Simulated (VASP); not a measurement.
Runs of VASP 6.6.1 on KCl. The structure is that of space group I4/mmm (No. 139), or close to it. The cells are those of the table. 

```csv
level,cell,k mesh,smearing,grid for exact exchange (PRECFOCK),share of exact exchange,screening parameter,gap on the mesh (eV),pressure (GPa)
r2SCAN,"a = 4.359, b = 4.359, c = 4.185 Å, angles 61.3, 61.3, 57.4°, 2 atoms",8 × 8 × 8,gaussian 0.01 eV,-,-,-,6.14,3.1
r2SCAN,"a = 4.447, b = 4.378, c = 4.378 Å, angles 61.1, 59.5, 59.5°, 2 atoms",8 × 8 × 8,gaussian 0.01 eV,-,-,-,5.92,0.7
PBE,"a = 4.447, b = 4.378, c = 4.378 Å, angles 61.1, 59.5, 59.5°, 2 atoms",8 × 8 × 8,fermi-dirac 0.02 eV,-,-,-,5.28,1.6
HSE06,"a = 4.359, b = 4.359, c = 4.185 Å, angles 61.3, 61.3, 57.4°, 2 atoms",6 × 6 × 6,gaussian 0.01 eV,Normal,0.25,0.2079 1/Å,(a),(b)
PBE,"a = 4.359, b = 4.359, c = 4.185 Å, angles 61.3, 61.3, 57.4°, 2 atoms",8 × 8 × 8,fermi-dirac 0.02 eV,-,-,-,5.50,4.0
```

Alike in all rows: task single point; potentials or basis VASP PAW PBE potentials, release 64 (K_sv, Cl); no spin polarisation; cutoff (eV) 520.

**Question.** Estimate the missing entries.

**Answer.** (a) 6.83; (b) 3.6.

Caveats: the cell stands under pressure (at least some runs); the PAW data sets were made with another functional, which shifts forces and pressure a little (at least some runs).

A k mesh can miss the band edges.

Wall time of the runs with 2 atoms in the input: PBE single point (2 runs), 38 to 52 s each on one MPI rank of virtual AMD Turin; r2SCAN single point (2 runs), 2.4 to 5.4 min each on one MPI rank of virtual AMD Turin; HSE06 single point, 16 min on 4 MPI ranks of Intel Xeon Platinum 8488C (Sapphire Rapids). This isn't a like-for-like benchmark. The hosts were shared, so the times are rough.
